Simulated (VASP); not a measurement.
# TiB2 (P6/mmm) in VASP: a series of runs

TiB2 is run at these levels: PBEsol; tasks: electric field gradients.

All numbers are computed with VASP 6.6.1; they aren't measurements. Logs are shortened: lines on timing, memory, paths and dates and some standing lists are left out, and cuts for length are marked.

## 1. The cell of the first run

The structure is hexagonal, space group P6/mmm (No. 191). The conventional cell has a = 3.029 Å, b = 3.029 Å, c = 3.325 Å, α = 90.00°, β = 90.00°, γ = 120.00°. Ti (site symmetry 6/mmm) has 12 B at 2.41 Å and 8 Ti at 3.03 to 3.33 Å within 3.4 Å. Within 2.3 Å of B (site symmetry -6m2) lie 3 B at 1.75 Å.

## 2. Electric field gradients, PBEsol (zz strain of +3 %)

Input file INCAR:

```
SYSTEM = TiB2
PREC = Accurate
ENCUT = 420
EDIFF = 1E-8
ISMEAR = -1
SIGMA = 0.08
LREAL = .FALSE.
LASPH = .TRUE.
NELM = 120
ALGO = Normal
ISIF = 2
LWAVE = .FALSE.
LCHARG = .FALSE.
GGA = PS
LEFG = .TRUE.
NBANDS = 16
GGA_COMPAT = .FALSE.
```

Input file KPOINTS:

```
Automatic mesh
0
G
  15 15 13
  0 0 0
```

Input file POSCAR:

```
TiB2
1.0
    3.0291982016      0.0000000000      0.0000000000
   -1.5145991008      2.6233625957      0.0000000000
    0.0000000000      0.0000000000      3.3252520000
Ti B
1 2
Direct
    0.0000000000      0.0000000000      0.0000000000
    0.3333333333      0.6666666667      0.5000000000
    0.6666666667      0.3333333333      0.5000000000
```

Potentials or basis: VASP PAW PBE potentials, release 64 (Ti_sv, B).

Started as:

```bash
$ cat potpaw_PBE.64/Ti_sv/POTCAR potpaw_PBE.64/B/POTCAR > POTCAR
$ mpirun -np 1 vasp_std > vasp.out
```

OUTCAR:

```text
SYSTEM = TiB2
   PREC = Accurate
   ENCUT = 420
   EDIFF = 1E-8
   ISMEAR = -1
   LREAL = .FALSE.
   LASPH = .TRUE.
   NELM = 120
   ISIF = 2
   GGA = PS

 ion  position               nearest neighbor table
   1  0.000  0.000  0.000-   2 2.41   3 2.41   2 2.41   3 2.41   3 2.41   3 2.41   2 2.41   2 2.41
                             3 2.41   3 2.41   2 2.41   2 2.41
   2  0.333  0.667  0.500-   3 1.75   3 1.75   3 1.75   1 2.41   1 2.41   1 2.41   1 2.41   1 2.41
                             1 2.41
   3  0.667  0.333  0.500-   2 1.75   2 1.75   2 1.75   1 2.41   1 2.41   1 2.41   1 2.41   1 2.41
                             1 2.41

  LATTYP: Found a hexagonal cell.
 ALAT       =     3.0291982016
 C/A-ratio  =     1.0977333864

  Lattice vectors:

 A1 = (   3.0291982016,   0.0000000000,   0.0000000000)
 A2 = (  -1.5145991008,   2.6233625957,   0.0000000000)
 A3 = (   0.0000000000,   0.0000000000,   3.3252520000)

Analysis of symmetry for initial positions (statically):
=====================================================================
 Subroutine PRICEL returns:
 Original cell was already a primitive cell.

 Routine SETGRP: Setting up the symmetry group for a
 hexagonal supercell.

 Subroutine GETGRP returns: Found 24 space group operations
 (whereof 24 operations were pure point group operations)
 out of a pool of 24 trial point group operations.

The static configuration has the point symmetry D_6h.

Analysis of symmetry for dynamics (positions and initial velocities):
=====================================================================
 Subroutine PRICEL returns:
 Original cell was already a primitive cell.

 Routine SETGRP: Setting up the symmetry group for a
 hexagonal supercell.

 Subroutine GETGRP returns: Found 24 space group operations
 (whereof 24 operations were pure point group operations)
 out of a pool of 24 trial point group operations.

The dynamic configuration has the point symmetry D_6h.

 Subroutine INISYM returns: Found 24 space group operations
 (whereof 24 operations are pure point group operations),
 and found     1 'primitive' translations

----------------------------------------------------------------------------------------

                                     Primitive cell

  volume of cell :      26.4247

  direct lattice vectors                    reciprocal lattice vectors
     3.029198202  0.000000000  0.000000000     0.330120360  0.190595079  0.000000000
    -1.514599101  2.623362596  0.000000000     0.000000000  0.381190157  0.000000000
     0.000000000  0.000000000  3.325252000     0.000000000  0.000000000  0.300729088

  length of vectors
     3.029198202  3.029198202  3.325252000     0.381190157  0.381190157  0.300729088

  position of ions in fractional coordinates (direct lattice)
     0.000000000  0.000000000  0.000000000
     0.333333333  0.666666667  0.500000000
     0.666666667  0.333333333  0.500000000

  ion indices of the primitive-cell ions
   primitive index   ion index
                 1           1
                 2           2
                 3           3

----------------------------------------------------------------------------------------

 KPOINTS: Automatic mesh

Automatic generation of k-mesh.
 Grid dimensions read from file:
 generate k-points for:   15   15   13

 Generating k-lattice:

  Cartesian coordinates                     Fractional coordinates (reciprocal lattice)
     0.022008024  0.012706339  0.000000000     0.066666667  0.000000000  0.000000000
     0.000000000  0.025412677  0.000000000     0.000000000  0.066666667  0.000000000
     0.000000000  0.000000000  0.023133007     0.000000000  0.000000000  0.076923077

  Length of vectors
     0.025412677  0.025412677  0.023133007

  Shift w.r.t. Gamma in fractional coordinates (k-lattice)
     0.000000000  0.000000000  0.000000000

 Subroutine IBZKPT returns following result:
 ===========================================

 Found    189 irreducible k-points:

 Following reciprocal coordinates:
            Coordinates               Weight
  0.000000  0.000000  0.000000      1.000000
  0.066667  0.000000  0.000000      6.000000
  0.133333  0.000000  0.000000      6.000000
  0.200000  0.000000  0.000000      6.000000
  0.266667  0.000000  0.000000      6.000000
  0.333333  0.000000  0.000000      6.000000
[... 16 lines left out ...]
  0.333333  0.200000  0.000000     12.000000
  0.400000  0.200000  0.000000      6.000000
 [... further k-points ...]
   k-points           NKPTS =    189   k-points in BZ     NKDIM =    189   number of bands    NBANDS=     16
   number of dos      NEDOS =    301   number of ions     NIONS =      3
   total plane-waves  NPLWV =   9600
   dimension x,y,z NGX =    20 NGY =   20 NGZ =   24
   dimension x,y,z NGXF=    40 NGYF=   40 NGZF=   48
   ions per type =               1   2
   NGX,Y,Z   is equivalent  to a cutoff of  10.98, 10.98, 12.00 a.u.
   NGXF,Y,Z  is equivalent  to a cutoff of  21.95, 21.95, 24.00 a.u.
 SYSTEM =  TiB2
   PREC   = accura    normal or accurate (medium, high low for compatibility)
   ISTART =      0    job   : 0-new  1-cont  2-samecut
   ICHARG =      2    charge: 1-file 2-atom 10-const
   ISPIN  =      1    spin polarized calculation?
   LNONCOLLINEAR =      F non collinear calculations
   LSORBIT =      F    spin-orbit coupling
   LASPH  =      T    aspherical Exc in radial PAW
   ENCUT  =  420.0 eV  30.87 Ry    5.56 a.u.   5.06  5.06  5.56*2*pi/ulx,y,z
   NELM   =    120;   NELMIN=  2; NELMDL= -5     # of ELM steps
   EDIFF  = 0.1E-07   stopping-criterion for ELM
   LREAL  =      F    real-space projection
   EDIFFG = 0.1E-06   stopping-criterion for IOM
   NSW    =      0    number of steps for IOM
   IBRION =     -1    ionic relax: 0-MD 1-quasi-New 2-CG
   NFREE  =      0    steps in history (QN), initial steepest desc. (CG)
   ISIF   =      2    stress and relaxation
   ISYM   =      2    0-nonsym 1-usesym 2-fastsym
   POTIM  = 0.5000    time-step for ionic-motion
   TEBEG  =    0.0;   TEEND  =   0.0 temperature during run
   PSTRESS=    0.0 pullay stress
   NELECT =      18.0000    total number of electrons
   NUPDOWN=      -1.0000    fix difference up-down
   EMIN   =  10.00;   EMAX   =-10.00  energy-range for DOS
   EFERMI =   0.00;   METHOD = LEGACY
   ISMEAR =    -1;   SIGMA  =   0.08  broadening in eV -4-tet -1-fermi 0-gaus
   EFERMI_NEDOS =   21; number of points for ismear=-14 and -15
   IALGO  =     38    algorithm
   IMIX   =      4    mixing-type and parameters
     AMIX     =   0.40;   BMIX     =  1.00
     AMIX_MAG =   1.60;   BMIX_MAG =  1.00
  volume/ion in A,a.u.               =       8.81        59.44
  Fermi-wavevector in a.u.,A,eV,Ry     =   1.440441  2.722039 28.230324  2.074870
  Thomas-Fermi vector in A             =   2.559185
   LORBIT       =      0    0 simple, 1 ext, 2 COOP (PROOUT), +10 PAW based schemes
   GGA     = PS    functional components
   LHFCALC =     F    Hartree Fock is set to
   AEXX    =    0.0000 exact exchange contribution
   IVDW    =     0    specifies the selected vdW correction
   LEPSILON=     F    determine dielectric tensor
   LRPA    =     F    only Hartree local field effects (RPA)
 non-spin polarized calculation
  energy-cutoff  :      420.00
  volume of cell :       26.42
 maximum number of plane-waves:       529
   NGX = 11   NGY = 11   NGZ = 11

 number of electron      17.9999990 magnetization

 Free energy of the ion-electron system (eV)
  ---------------------------------------------------
  ext. energy  EPLUGINS =         0.00000000
  ---------------------------------------------------
  free energy    TOTEN  =       -25.72167189 eV

  energy without entropy =      -25.71368418  energy(sigma->0) =      -25.71767803

 E-fermi :   9.5919     XC(G=0): -12.7243

 val. band max:        9.5655789055   @ k =   0.0667   0.0667   0.3846
 cond. band min:       9.5981169908   @ k =   0.0000   0.0000   0.4615
 fundamental gap:      0.0325380853
 Fermi energy:         9.5919064126

 k-point     1 :       0.0000    0.0000    0.0000
  band No.  band energies     occupation
      1     -47.2285      2.00000
      2     -23.7054      2.00000
      3     -23.3559      2.00000
      4     -23.3559      2.00000
      5      -3.7572      2.00000
      6       6.9653      2.00000
[... 433 lines left out ...]
      3     -23.6311      2.00000
      4     -23.5358      2.00000
      5       0.8349      2.00000
      6       0.9486      2.00000
[... 8 lines left out ...]
     15      17.9911      0.00000
     16      19.3875      0.00000

 [... further k-points ...]

------------------------ aborting loop because EDIFF is reached ----------------------------------------

  FORCE on cell =-STRESS in cart. coord.  units (eV):
  Direction    XX          YY          ZZ          XY          YZ          ZX
  --------------------------------------------------------------------------------------
  -------------------------------------------------------------------------------------
  Total       -1.0704572     -1.0704572     -3.1546514      0.0000000     -0.0000000      0.0000000
  in kB      -64.9036811    -64.9036811   -191.2719946      0.0000000     -0.0000000      0.0000000
  external PRESSURE =    -107.0264523 kB  Pullay stress =       0.0000000 kB

 VOLUME and BASIS-vectors are now :
 -----------------------------------------------------------------------------
  energy-cutoff  :      420.00
  volume of cell :       26.42
      direct lattice vectors                 reciprocal lattice vectors
     3.029198202  0.000000000  0.000000000     0.330120360  0.190595079  0.000000000
    -1.514599101  2.623362596  0.000000000     0.000000000  0.381190157  0.000000000
     0.000000000  0.000000000  3.325252000     0.000000000  0.000000000  0.300729088

 POSITION                                       TOTAL-FORCE (eV/Angst)
 -----------------------------------------------------------------------------------
      0.00000      0.00000      0.00000        -0.000000      0.000000      0.000000
     -0.00000      1.74891      1.66263        -0.000000      0.000000      0.000000
      1.51460      0.87445      1.66263         0.000000     -0.000000      0.000000
 -----------------------------------------------------------------------------------
    total drift:                               -0.000000      0.000000      0.000000

  FREE ENERGIE OF THE ION-ELECTRON SYSTEM (eV)
  ---------------------------------------------------
  free  energy   TOTEN  =       -25.7216718851 eV

  energy  without entropy=      -25.7136841816  energy(sigma->0) =      -25.71767803

 Electric field gradients (V/A^2)
---------------------------------------------------------------------
 ion       V_xx      V_yy      V_zz      V_xy      V_xz      V_yz
---------------------------------------------------------------------
   1     -11.059   -11.057    22.116     0.002     0.000     0.000
   2      -3.018    -3.018     6.036    -0.000    -0.000    -0.000
   3      -3.018    -3.018     6.036    -0.000    -0.000    -0.000
---------------------------------------------------------------------

 Electric field gradients after diagonalization (V/A^2)
 (convention: |V_zz| > |V_xx| > |V_yy|)
----------------------------------------------------------------------
 ion       V_xx      V_yy      V_zz     asymmetry (V_yy - V_xx)/ V_zz
----------------------------------------------------------------------
   1     -11.060   -11.056    22.116       0.000
   2      -3.018    -3.018     6.036       0.000
   3      -3.018    -3.018     6.036       0.000
----------------------------------------------------------------------

           NMR quadrupolar parameters

 Cq : quadrupolar parameter    Cq=e*Q*V_zz/h
 eta: asymmetry parameters     (V_yy - V_xx)/ V_zz
 Q  : nuclear electric quadrupole moment in mb (millibarn)
----------------------------------------------------------------------
 ion       Cq(MHz)       eta       Q (mb)
----------------------------------------------------------------------
   1       0.053       0.000       1.000
   2       0.015       0.000       1.000
   3       0.015       0.000       1.000
----------------------------------------------------------------------
```

Wall time 40 s (1 thread of Intel Xeon (Emerald Rapids), shared host); peak memory 0.17 GiB.

Results:

| Item | Value |
| --- | --- |
| Free energy | -25.7217 eV |
| Pressure | -10.7 GPa |
| Band gap on the k mesh | zero (bands 9 and 10 overlap by 0.53 eV) |
| Largest electric field gradient by atom | Ti +22.1; B +6.0 V/Å² |

Stress tensor (GPa, compression positive):
```
 -6.49   0.00   0.00
  0.00  -6.49   0.00
  0.00   0.00 -19.13
```

Levels at points of the mesh, in eV from the Fermi level:
```
           k point  band 5  band 6  band 7  band 8  band 9  band 10  band 11  band 12  band 13  band 14
(0.00, 0.00, 0.00)  -13.35   -2.63   -2.35   -2.35   -2.17     1.78     1.78     3.36     3.36     5.87
```

Electric field gradients, principal values (V/Å²):
```
atom    least   middle  greatest (by size)
1 Ti  -11.056  -11.060              22.116
 2 B   -3.018   -3.018               6.036
 3 B   -3.018   -3.018               6.036
```

Caveat: the cell differs from its parent crystal (zz strain of +3 %); the stress differs along the axes, from -19 to -6 GPa; without QUAD_EFG the Cq values of the log hold for a quadrupole moment of 1 mb, not for the nuclei; the PAW data sets were made with another functional, which shifts forces and pressure a little.

## 3. Electric field gradients, PBEsol (8.38 Å³/atom)

This run uses another cell than the first one, of 8.38 Å³/atom.

Input file INCAR:

```
SYSTEM = TiB2
  PREC = Accurate
  ENCUT = 520
  EDIFF = 1E-8
  ISMEAR = -1
  SIGMA = 0.08
  LREAL = .False.
  LASPH = .True.
  NELM = 80
  ALGO = Normal
  ISIF = 2
  LWAVE = .False.
  LCHARG = .False.
  GGA = PS
  LEFG = .True.
  NBANDS = 16
```

Input file KPOINTS:

```
regular mesh
0
Gamma
  15 15 13
  0 0 0
```

Input file POSCAR:

```
TiB2
1.0
    3.0088673998      0.0000000000      0.0000000000
   -1.5044336999      2.6057556048      0.0000000000
    0.0000000000      0.0000000000      3.2067322330
Ti B
1 2
Direct
    0.0000000000      0.0000000000      0.0000000000
    0.3333333333      0.6666666667      0.5000000000
    0.6666666667      0.3333333333      0.5000000000
```

Potentials or basis: VASP PAW PBE potentials, release 64 (Ti_sv, B).

Started as:

```bash
$ cat potpaw_PBE.64/Ti_sv/POTCAR potpaw_PBE.64/B/POTCAR > POTCAR
$ mpirun -np 1 vasp_std > vasp.out
```

OUTCAR:

```text
SYSTEM = TiB2
   PREC = Accurate
   ENCUT = 520
   EDIFF = 1E-8
   ISMEAR = -1
   LREAL = .False.
   LASPH = .True.
   NELM = 80
   ISIF = 2
   GGA = PS

 ion  position               nearest neighbor table
   1  0.000  0.000  0.000-   2 2.36   3 2.36   2 2.36   3 2.36   2 2.36   2 2.36   3 2.36   3 2.36
                             3 2.36   3 2.36   2 2.36   2 2.36
   2  0.333  0.667  0.500-   3 1.74   3 1.74   3 1.74   1 2.36   1 2.36   1 2.36   1 2.36   1 2.36
                             1 2.36
   3  0.667  0.333  0.500-   2 1.74   2 1.74   2 1.74   1 2.36   1 2.36   1 2.36   1 2.36   1 2.36
                             1 2.36

  LATTYP: Found a hexagonal cell.
 ALAT       =     3.0088673998
 C/A-ratio  =     1.0657605693

  Lattice vectors:

 A1 = (   3.0088673998,   0.0000000000,   0.0000000000)
 A2 = (  -1.5044336999,   2.6057556048,   0.0000000000)
 A3 = (   0.0000000000,   0.0000000000,   3.2067322330)

Analysis of symmetry for initial positions (statically):
=====================================================================
[... 658 lines left out ...]
 POSITION                                       TOTAL-FORCE (eV/Angst)
 -----------------------------------------------------------------------------------
      0.00000      0.00000      0.00000        -0.000000      0.000000      0.000000
     -0.00000      1.73717      1.60337         0.000000      0.000000      0.000000
      1.50443      0.86859      1.60337        -0.000000     -0.000000     -0.000000
 -----------------------------------------------------------------------------------
    total drift:                               -0.000000      0.000000      0.000000

  FREE ENERGIE OF THE ION-ELECTRON SYSTEM (eV)
  ---------------------------------------------------
  free  energy   TOTEN  =       -25.7937219215 eV

  energy  without entropy=      -25.7858774289  energy(sigma->0) =      -25.78979968

 Electric field gradients (V/A^2)
---------------------------------------------------------------------
 ion       V_xx      V_yy      V_zz      V_xy      V_xz      V_yz
---------------------------------------------------------------------
   1      -9.447    -9.448    18.895    -0.001    -0.000     0.000
   2      -2.329    -2.329     4.657     0.000     0.000     0.000
   3      -2.329    -2.329     4.657     0.000     0.000     0.000
---------------------------------------------------------------------

 Electric field gradients after diagonalization (V/A^2)
 (convention: |V_zz| > |V_xx| > |V_yy|)
----------------------------------------------------------------------
 ion       V_xx      V_yy      V_zz     asymmetry (V_yy - V_xx)/ V_zz
----------------------------------------------------------------------
   1      -9.449    -9.446    18.895       0.000
   2      -2.329    -2.329     4.657       0.000
   3      -2.329    -2.329     4.657       0.000
----------------------------------------------------------------------

           NMR quadrupolar parameters

 Cq : quadrupolar parameter    Cq=e*Q*V_zz/h
 eta: asymmetry parameters     (V_yy - V_xx)/ V_zz
 Q  : nuclear electric quadrupole moment in mb (millibarn)
----------------------------------------------------------------------
 ion       Cq(MHz)       eta       Q (mb)
----------------------------------------------------------------------
   1       0.046       0.000       1.000
   2       0.011       0.000       1.000
   3       0.011       0.000       1.000
----------------------------------------------------------------------
```

Run time: 37 s. Hardware: 1 thread of Intel Xeon Platinum 8488C (Sapphire Rapids), shared host; peak memory 0.2 GiB.

What came out:

- Free energy: -25.7937 eV
- Pressure: 0.4 GPa
- Band gap on the k mesh: zero (bands 9 and 10 overlap by 0.48 eV)
- Largest electric field gradient by atom: Ti +18.9; B +4.7 V/Å²

Electric field gradients, principal values (V/Å²):
```csv
atom,least,middle,greatest (by size)
1 Ti,-9.446,-9.449,18.895
2 B,-2.329,-2.329,4.657
3 B,-2.329,-2.329,4.657
```

Caveat: without QUAD_EFG the Cq values of the log hold for a quadrupole moment of 1 mb, not for the nuclei; the PAW data sets were made with another functional, which shifts forces and pressure a little.

(Part 1 of 2 ends here.)

The gap in the log of VASP goes by the Fermi energy; the results here count the filled bands.